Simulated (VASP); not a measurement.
LuAg3:

```
CELL_PARAMETERS angstrom
0.00000 3.38159 3.38159
3.38159 0.00000 3.38159
3.38159 3.38159 0.00000
ATOMIC_POSITIONS crystal
Lu 0.00000 0.00000 0.00000
Ag 0.25000 0.25000 0.25000
Ag 0.75000 0.75000 0.75000
Ag 0.50000 0.50000 0.50000
```

Base run:

| Property | Result |
| --- | --- |
| Program | VASP 6.6.1 |
| Functional | PBEsol |
| Potentials or basis | VASP PAW PBE potentials, release 64 (Lu, Ag) |
| Cutoff | 520 eV |
| k mesh | 7 × 7 × 7, shifted |
| Occupations | fermi-dirac, width 0.2 eV |
| Spin | no spin polarisation |

Its results: band gap on the k mesh zero (bands 29 and 30 overlap by 2.12 eV); pressure -2.3 GPa.

**Question.** The run is repeated on the same cell with these changes: functional from PBEsol to BLYP. What comes out?

**Answer.** Band gap on the k mesh zero (bands 29 and 30 overlap by 2.01 eV); pressure 8.9 GPa.

BLYP binds less tightly than PBEsol, so the same cell stands under more pressure.

Caveats: the PAW data sets were made with another functional, which shifts forces and pressure a little; spin-orbit coupling is left out, which moves the levels of the heavy elements; the cell stands under pressure (at least some runs).

Wall time of the runs with 4 atoms in the input: PBEsol single point, 14 min on one MPI rank of Intel Xeon 6975P-C (Granite Rapids); BLYP single point, 34 min on one MPI rank of Intel Xeon 8481C. Launch command: `mpirun -np 1 vasp_std > vasp.out`. Each time covers all that its run computed. The hosts were shared with other jobs, which can slow a run.
